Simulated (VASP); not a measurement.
# Si16C (a cell with a defect) in VASP: notebook

Runs on Si16C (a cell with a defect). Level: PBE. Tasks: single point.

All numbers are computed with VASP 6.6.1; they aren't measurements. Logs are shortened: lines on timing, memory, paths and dates and some standing lists are left out, and cuts for length are marked.

## 1. The cell of the first run

The cell holds a defect, 17 atoms: a = 7.679 Å, b = 7.679 Å, c = 7.679 Å, α = 60.00°, β = 60.00°, γ = 60.00°.

## 2. Single point, PBE, collinear spin

Contents of INCAR:

```
PREC = Accurate ; ENCUT = 520
EDIFF = 1E-6 ; ISMEAR = -1
SIGMA = 0.02 ; LREAL = Auto
LASPH = True ; NELM = 150
ALGO = Normal ; ISIF = 2
LWAVE = False ; LCHARG = False
ISPIN = 2 ; MAGMOM = 0 0 0 0 0 0 0 0 0 0 0 0 0 0 0 0 0.06
LORBIT = 11 ; GGA = PE
NBANDS = 52
```

Contents of KPOINTS:

```
regular mesh
0
Gamma
  2 2 2
```

Contents of POSCAR:

```
Si16C
1.0
    0.0000000000      5.4300000000      5.4300000000
    5.4300000000      0.0000000000      5.4300000000
    5.4300000000      5.4300000000      0.0000000000
Si C
16 1
Direct
   -0.0714732965     -0.0101473297     -0.0693186004
    0.1194290976      0.1041804788      0.1498342541
    0.0389871087     -0.0613996317      0.5409944751
    0.1823388582      0.0992265193      0.5848987109
    0.0311325967      0.4963259669      0.0366574586
    0.1466574586      0.6386832413      0.1727532228
   -0.0114640884      0.4806353591      0.5241896869
    0.1305248619      0.5809116022      0.6587569061
    0.4815561694      0.0035082873     -0.0049815838
    0.5876058932      0.1118968692      0.1416942910
    0.5473388582     -0.0055893186      0.5115009208
    0.6437200737      0.1650644567      0.6113259669
    0.5479465930      0.4691436464      0.0217955801
    0.6602946593      0.6413259669      0.1124125230
    0.5018508287      0.5225322284      0.4898250460
    0.6188305709      0.6098987109      0.6658655617
    0.0738121547      0.9274585635      0.0956537753
```

Potentials or basis: VASP PAW PBE potentials, release 64 (Si, C).

Started as:

```console
$ cat potpaw_PBE.64/Si/POTCAR potpaw_PBE.64/C/POTCAR > POTCAR
$ mpirun -np 1 vasp_std > vasp.out
```

OUTCAR:

```text
PREC = Accurate
   ENCUT = 520
   EDIFF = 1E-6
   ISMEAR = -1
   LREAL = Auto
   LASPH = True
   NELM = 150
   ISIF = 2
   ISPIN = 2
   LORBIT = 11
   GGA = PE

 ion  position               nearest neighbor table
   1  0.929  0.990  0.931-  17 1.83  10 2.28   4 2.41   6 2.67   3 2.85
   2  0.119  0.104  0.150-  17 1.82   9 2.28   3 2.48   5 2.49
   3  0.039  0.939  0.541-   4 2.23   8 2.25   2 2.48  12 2.56   1 2.85
   4  0.182  0.099  0.585-   3 2.23  11 2.33   1 2.41   7 2.45
   5  0.031  0.496  0.037-  14 2.35   8 2.41   6 2.47   2 2.49
   6  0.147  0.639  0.173-  17 1.83   7 2.27   5 2.47  13 2.54   1 2.67
   7  0.989  0.481  0.524-   6 2.27  16 2.32   8 2.37   4 2.45
   8  0.131  0.581  0.659-   3 2.25   7 2.37  15 2.37   5 2.41
   9  0.482  0.004  0.995-  10 2.27   2 2.28  14 2.31  12 2.45
  10  0.588  0.112  0.142-   9 2.27   1 2.28  13 2.32  11 2.41
  11  0.547  0.994  0.512-  12 2.32   4 2.33  10 2.41  16 2.44
  12  0.644  0.165  0.611-  15 2.25  11 2.32   9 2.45   3 2.56
  13  0.548  0.469  0.022-  16 2.25  10 2.32  14 2.37   6 2.54
  14  0.660  0.641  0.112-   9 2.31   5 2.35  13 2.37  15 2.38
  15  0.502  0.523  0.490-  12 2.25   8 2.37  14 2.38  16 2.41
  16  0.619  0.610  0.666-  13 2.25   7 2.32  15 2.41  11 2.44
  17  0.074  0.927  0.096-   2 1.82   1 1.83   6 1.83

  LATTYP: Found a face centered cubic cell.
 ALAT       =    10.8600000000

  Lattice vectors:

 A1 = (   0.0000000000,   5.4300000000,   5.4300000000)
 A2 = (   5.4300000000,   0.0000000000,   5.4300000000)
 A3 = (   5.4300000000,   5.4300000000,   0.0000000000)

Analysis of symmetry for initial positions (statically):
=====================================================================
 Subroutine PRICEL returns:
 Original cell was already a primitive cell.

 Routine SETGRP: Setting up the symmetry group for a
 face centered cubic supercell.

 Subroutine GETGRP returns: Found  1 space group operations
 (whereof  1 operations were pure point group operations)
 out of a pool of 48 trial point group operations.

The static configuration has the point symmetry C_1 .

Analysis of symmetry for dynamics (positions and initial velocities):
=====================================================================
 Subroutine PRICEL returns:
 Original cell was already a primitive cell.

 Routine SETGRP: Setting up the symmetry group for a
 face centered cubic supercell.

 Subroutine GETGRP returns: Found  1 space group operations
 (whereof  1 operations were pure point group operations)
 out of a pool of 48 trial point group operations.

The dynamic configuration has the point symmetry C_1 .

Analysis of structural, dynamic, and magnetic symmetry:
=====================================================================
 Subroutine PRICEL returns:
 Original cell was already a primitive cell.

 Routine SETGRP: Setting up the symmetry group for a
 face centered cubic supercell.

 Subroutine GETGRP returns: Found  1 space group operations
 (whereof  1 operations were pure point group operations)
 out of a pool of 48 trial point group operations.

The overall configuration has the point symmetry C_1 .

 Subroutine INISYM returns: Found  1 space group operations
 (whereof  1 operations are pure point group operations),
 and found     1 'primitive' translations

----------------------------------------------------------------------------------------

                                     Primitive cell

  volume of cell :     320.2060

  direct lattice vectors                    reciprocal lattice vectors
     0.000000000  5.430000000  5.430000000    -0.092081031  0.092081031  0.092081031
     5.430000000  0.000000000  5.430000000     0.092081031 -0.092081031  0.092081031
     5.430000000  5.430000000  0.000000000     0.092081031  0.092081031 -0.092081031

  length of vectors
     7.679179644  7.679179644  7.679179644     0.159489025  0.159489025  0.159489025

  position of ions in fractional coordinates (direct lattice)
     0.928526703  0.989852670  0.930681400
     0.119429098  0.104180479  0.149834254
     0.038987109  0.938600368  0.540994475
     0.182338858  0.099226519  0.584898711
     0.031132597  0.496325967  0.036657459
     0.146657459  0.638683241  0.172753223
[... 70 lines left out ...]
   total plane-waves  NPLWV = 216000
   dimension x,y,z NGX =    60 NGY =   60 NGZ =   60
   dimension x,y,z NGXF=   120 NGYF=  120 NGZF=  120
   ions per type =              16   1
   NGX,Y,Z   is equivalent  to a cutoff of  12.99, 12.99, 12.99 a.u.
   NGXF,Y,Z  is equivalent  to a cutoff of  25.98, 25.98, 25.98 a.u.
 SYSTEM =  unknown system
   PREC   = accura    normal or accurate (medium, high low for compatibility)
   ISTART =      0    job   : 0-new  1-cont  2-samecut
   ICHARG =      2    charge: 1-file 2-atom 10-const
   ISPIN  =      2    spin polarized calculation?
   LNONCOLLINEAR =      F non collinear calculations
   LSORBIT =      F    spin-orbit coupling
   LASPH  =      T    aspherical Exc in radial PAW
   ENCUT  =  520.0 eV  38.22 Ry    6.18 a.u.  14.28 14.28 14.28*2*pi/ulx,y,z
   NELM   =    150;   NELMIN=  2; NELMDL= -5     # of ELM steps
   EDIFF  = 0.1E-05   stopping-criterion for ELM
   LREAL  =      T    real-space projection
   EDIFFG = 0.1E-04   stopping-criterion for IOM
   NSW    =      0    number of steps for IOM
   IBRION =     -1    ionic relax: 0-MD 1-quasi-New 2-CG
   NFREE  =      0    steps in history (QN), initial steepest desc. (CG)
   ISIF   =      2    stress and relaxation
   ISYM   =      2    0-nonsym 1-usesym 2-fastsym
   POTIM  = 0.5000    time-step for ionic-motion
   TEBEG  =    0.0;   TEEND  =   0.0 temperature during run
   PSTRESS=    0.0 pullay stress
   NELECT =      68.0000    total number of electrons
   NUPDOWN=      -1.0000    fix difference up-down
   EMIN   =  10.00;   EMAX   =-10.00  energy-range for DOS
   EFERMI =   0.00;   METHOD = LEGACY
   ISMEAR =    -1;   SIGMA  =   0.02  broadening in eV -4-tet -1-fermi 0-gaus
   EFERMI_NEDOS =   21; number of points for ismear=-14 and -15
   IALGO  =     38    algorithm
   IMIX   =      4    mixing-type and parameters
     AMIX     =   0.40;   BMIX     =  1.00
     AMIX_MAG =   1.60;   BMIX_MAG =  1.00
  volume/ion in A,a.u.               =      18.84       127.11
  Fermi-wavevector in a.u.,A,eV,Ry     =   0.976715  1.845724 12.979587  0.953973
  Thomas-Fermi vector in A             =   2.107356
   LORBIT       =     11    0 simple, 1 ext, 2 COOP (PROOUT), +10 PAW based schemes
   GGA     = PE    functional components
   LHFCALC =     F    Hartree Fock is set to
   AEXX    =    0.0000 exact exchange contribution
   IVDW    =     0    specifies the selected vdW correction
   LEPSILON=     F    determine dielectric tensor
   LRPA    =     F    only Hartree local field effects (RPA)
 spin polarized calculation
  energy-cutoff  :      520.00
  volume of cell :      320.21
 maximum number of plane-waves:      8646
 NGX is ok and might be reduce to    60

 number of electron      67.9999999 magnetization       0.0006784

 Free energy of the ion-electron system (eV)
  ---------------------------------------------------
  ext. energy  EPLUGINS =         0.00000000
  ---------------------------------------------------
  free energy    TOTEN  =       -89.61010828 eV

  energy without entropy =      -89.60385213  energy(sigma->0) =      -89.60698020

 E-fermi :   6.2259     XC(G=0):  -9.6033

 val. band max:        6.1965651419   @ k =   0.0000   0.0000   0.5000
 cond. band min:       6.2518210388   @ k =   0.5000   0.0000   0.5000
 fundamental gap:      0.0552558969
 Fermi energy:         6.2259292594

 spin component 1

 k-point     1 :       0.0000    0.0000    0.0000
  band No.  band energies     occupation
      1      -6.9389      1.00000
      2      -5.3280      1.00000
      3      -3.8988      1.00000
      4      -3.7342      1.00000
      5      -3.6662      1.00000
      6      -3.0286      1.00000
[... 381 lines left out ...]
     45      10.0742      0.00000
     46      10.2604      0.00000
 Fermi energy:         6.2259292594

 spin component 2

 k-point     1 :       0.0000    0.0000    0.0000
  band No.  band energies     occupation
      1      -6.9388      1.00000
      2      -5.3280      1.00000
      3      -3.8987      1.00000
      4      -3.7342      1.00000
      5      -3.6661      1.00000
      6      -3.0285      1.00000
[... 381 lines left out ...]
     45      10.0742      0.00000
     46      10.2605      0.00000
 [bands above 46 left out]

------------------------ aborting loop because EDIFF is reached ----------------------------------------

  FORCE on cell =-STRESS in cart. coord.  units (eV):
  Direction    XX          YY          ZZ          XY          YZ          ZX
  --------------------------------------------------------------------------------------
  -------------------------------------------------------------------------------------
  Total        1.9103341      8.2302267      4.4050152      0.1959756      0.9322877      0.3456696
  in kB        9.5585149     41.1806213     22.0408585      0.9805801      4.6647789      1.7295865
  external PRESSURE =      24.2599982 kB  Pullay stress =       0.0000000 kB

 VOLUME and BASIS-vectors are now :
 -----------------------------------------------------------------------------
  energy-cutoff  :      520.00
  volume of cell :      320.21
      direct lattice vectors                 reciprocal lattice vectors
     0.000000000  5.430000000  5.430000000    -0.092081031  0.092081031  0.092081031
     5.430000000  0.000000000  5.430000000     0.092081031 -0.092081031  0.092081031
     5.430000000  5.430000000  0.000000000     0.092081031  0.092081031 -0.092081031

 POSITION                                       TOTAL-FORCE (eV/Angst)
 -----------------------------------------------------------------------------------
     10.42850     10.09550     10.41680        -0.546827      0.540023      0.790275
      1.37930      1.46210      1.21420         0.486827      0.353565     -0.844615
      8.03420      3.14930      5.30830         0.534825     -2.278448      0.179959
      3.71480      4.16610      1.52890         1.604219     -0.205750      0.657376
      2.89410      0.36810      2.86410        -0.252648     -0.449105      0.036745
      4.40610      1.73440      4.26440        -1.429838     -0.012798      0.759335
[... 9 lines left out ...]
      6.92740      6.97590      6.67200        -0.497525     -1.232085      0.869619
      5.55550      0.92020      5.43690        -0.064155     -0.449104      0.028111
 -----------------------------------------------------------------------------------
    total drift:                               -0.003017      0.003792      0.005047

  FREE ENERGIE OF THE ION-ELECTRON SYSTEM (eV)
  ---------------------------------------------------
  free  energy   TOTEN  =       -89.6101082761 eV

  energy  without entropy=      -89.6038521293  energy(sigma->0) =      -89.60698020

 total charge

# of ion       s       p       d       tot
------------------------------------------
    1        0.785   0.891   0.000   1.676
    2        0.761   0.908   0.000   1.668
    3        0.758   0.914   0.000   1.672
    4        0.762   0.920   0.000   1.682
    5        0.768   0.864   0.000   1.631
    6        0.743   0.907   0.000   1.650
[... 9 lines left out ...]
   16        0.748   0.940   0.000   1.688
   17        0.887   1.560   0.000   2.448
--------------------------------------------------
tot         12.984  16.297   0.000  29.281

 magnetization (x)

# of ion       s       p       d       tot
------------------------------------------
    1        0.000   0.000   0.000   0.000
    2        0.000   0.000   0.000   0.000
    3        0.000  -0.000   0.000  -0.000
    4        0.000   0.000   0.000   0.000
    5        0.000  -0.000   0.000   0.000
    6        0.000   0.000   0.000   0.000
[... 9 lines left out ...]
   16       -0.000   0.000   0.000  -0.000
   17        0.000   0.000   0.000   0.000
--------------------------------------------------
tot          0.000   0.000   0.000   0.000
```

It took 6.7 min on 1 thread of AMD EPYC 9R45 (Zen 5), shared host; peak memory 0.67 GiB.

Results:

| Quantity | Value |
| --- | --- |
| Free energy | -89.6101 eV |
| Pressure | 2.4 GPa |
| Largest force | 2.347 eV/Å |
| Band gap on the k mesh | zero (filled and empty bands overlap) |
| Net moment | 0.00 μB per cell |
| Valence electrons inside the program's atomic spheres | Si 1.68, 1.67, 1.63, 1.65, 1.69, 1.70, 1.66 (each value once); C 2.45 |

Forces on the atoms (eV/Å):
```
Si  -0.547  0.540  0.790
Si   0.487  0.354 -0.845
Si   0.535 -2.278  0.180
Si   1.604 -0.206  0.657
Si  -0.253 -0.449  0.037
Si  -1.430 -0.013  0.759
Si  -0.321  1.312 -0.417
Si  -0.071  0.639 -0.367
Si  -0.442 -0.368  0.531
Si   1.111  0.680  0.371
Si  -0.871 -0.346 -0.726
Si  -1.036  1.753 -0.832
Si   1.338 -0.164 -0.948
Si  -0.267  0.299 -0.579
Si   0.725 -0.071  0.491
Si  -0.498 -1.232  0.870
C   -0.064 -0.449  0.028
```

Caveat: the k points lie up to 0.50 Å⁻¹ apart.

## 3. Single point, PBE, collinear spin

Contents of INCAR:

```
ALGO = Normal
EDIFF = 1E-6
ENCUT = 520
GGA = PE
ISIF = 2
ISMEAR = -1
ISPIN = 2
LASPH = True
LCHARG = False
LORBIT = 11
LREAL = Auto
LWAVE = False
MAGMOM = 0 0 0 0 0 0 0 0 0 0 0 0 0 0 0 0 0.06
NBANDS = 52
NELM = 150
PREC = Accurate
SIGMA = 0.02
```

Contents of KPOINTS:

```
k-points
0
Gamma
  2 2 2
```

Contents of POSCAR:

```
Si16C
1.0
    0.0000000000      5.4300000000      5.4300000000
    5.4300000000      0.0000000000      5.4300000000
    5.4300000000      5.4300000000      0.0000000000
Si C
16 1
Direct
   -0.0593738490     -0.0490239411     -0.0715285451
    0.1023296501      0.1112246777      0.1572283610
    0.0390331492     -0.0576887661      0.5359392265
    0.1761418048      0.1104880295      0.5887937385
    0.0215193370      0.5022928177      0.0342265193
    0.1537108656      0.6389042357      0.1799723757
   -0.0063904236      0.4649171271      0.5330939227
    0.1275138122      0.5760220994      0.6626887661
    0.4726335175      0.0100000000     -0.0095764273
    0.5981583794      0.1118600368      0.1369981584
    0.5533425414     -0.0114825046      0.5011141805
    0.6571178637      0.1575230203      0.6191988950
    0.5444290976      0.4702302026      0.0358655617
    0.6603314917      0.6529097606      0.1073848987
    0.4929834254      0.5443646409      0.4828913444
    0.6273480663      0.6090055249      0.6564456722
    0.0608287293      0.9382688766      0.0898710866
```

Potentials or basis: VASP PAW PBE potentials, release 64 (Si, C).

Started as:

```console
$ cat potpaw_PBE.64/Si/POTCAR potpaw_PBE.64/C/POTCAR > POTCAR
$ mpirun -np 1 vasp_std > vasp.out
```

Run time: 6.5 min. Hardware: 1 thread of AMD EPYC 9R45 (Zen 5), shared host; peak memory 0.67 GiB.

The run converged. Its results:

- Free energy: -89.7978 eV
- Pressure: 1.3 GPa
- Largest force: 1.670 eV/Å
- Band gap on the k mesh: zero (filled and empty bands overlap)
- Net moment: 0.00 μB per cell
- Valence electrons inside the program's atomic spheres: Si 1.67, 1.66, 1.69, 1.64, 1.62, 1.72, 1.68, 1.65 (each value once); C 2.42

Forces on the atoms (eV/Å):
```
Si   0.110  0.082  0.508
Si  -0.341  0.309 -0.545
Si   0.402 -1.607  0.211
Si  -0.057  0.613 -0.025
Si  -0.012  0.380  0.524
Si  -1.095 -0.287  0.332
Si   0.187  0.281  0.325
Si   0.196  0.370  0.343
Si   0.320 -0.075  0.644
Si   0.144  0.241  0.119
Si   0.399  0.196 -0.237
Si  -0.693 -0.358 -0.547
Si   0.317 -1.095 -0.121
Si   0.099  0.046 -1.013
Si  -0.451  1.086 -0.535
Si   0.555 -0.440  0.065
C   -0.079  0.260 -0.047
```

Stress tensor (GPa, compression positive):
```
 0.03 -0.08 -0.72
-0.08  3.10  0.00
-0.72  0.00  0.68
```

Levels at points of the mesh, in eV from the Fermi level:
Spin up:
```tsv
k point	band 30	band 31	band 32	band 33	band 34	band 35	band 36	band 37	band 38	band 39
(0.00, 0.00, 0.00)	-1.06	-0.93	-0.88	-0.59	-0.37	-0.01	0.01	0.41	0.57	0.93
(0.50, 0.00, 0.00)	-1.42	-1.05	-0.81	-0.70	-0.31	0.26	0.91	0.98	1.15	1.28
(0.00, 0.50, 0.00)	-1.34	-1.23	-0.86	-0.64	-0.03	0.22	0.71	0.90	1.33	1.53
(0.00, 0.00, 0.50)	-1.46	-1.10	-0.96	-0.68	-0.22	0.12	0.81	0.97	1.25	1.31
(0.50, 0.50, 0.50)	-1.31	-0.97	-0.89	-0.60	-0.43	0.69	0.79	1.13	1.25	1.32
(0.50, 0.50, 0.00)	-1.67	-1.40	-1.31	-1.23	0.02	0.73	0.95	1.41	1.82	1.99
(0.00, 0.50, 0.50)	-1.66	-1.59	-1.36	-0.95	-0.08	0.61	1.30	1.47	1.90	2.15
(0.50, 0.00, 0.50)	-1.51	-1.40	-1.39	-0.59	-0.20	0.62	1.21	1.36	1.53	1.93
```
Spin down:
| k point | band 31 | band 32 | band 33 | band 34 | band 35 | band 36 | band 37 | band 38 |
| --- | --- | --- | --- | --- | --- | --- | --- | --- |
| (0.00, 0.00, 0.00) | -0.93 | -0.88 | -0.59 | -0.37 | -0.01 | 0.01 | 0.41 | 0.57 |
| (0.50, 0.00, 0.00) | -1.05 | -0.81 | -0.70 | -0.31 | 0.26 | 0.91 | 0.98 | 1.15 |
| (0.00, 0.50, 0.00) | -1.23 | -0.86 | -0.64 | -0.03 | 0.22 | 0.71 | 0.90 | 1.33 |
| (0.00, 0.00, 0.50) | -1.10 | -0.96 | -0.68 | -0.22 | 0.12 | 0.81 | 0.97 | 1.25 |
| (0.50, 0.50, 0.50) | -0.97 | -0.89 | -0.60 | -0.43 | 0.69 | 0.79 | 1.13 | 1.25 |
| (0.50, 0.50, 0.00) | -1.40 | -1.31 | -1.23 | 0.02 | 0.73 | 0.95 | 1.41 | 1.82 |
| (0.00, 0.50, 0.50) | -1.59 | -1.36 | -0.95 | -0.08 | 0.61 | 1.30 | 1.47 | 1.90 |
| (0.50, 0.00, 0.50) | -1.40 | -1.39 | -0.59 | -0.20 | 0.62 | 1.21 | 1.36 | 1.53 |

Caveat: the k points lie up to 0.50 Å⁻¹ apart.

The gap in the log of VASP goes by the Fermi energy; the results here count the filled bands.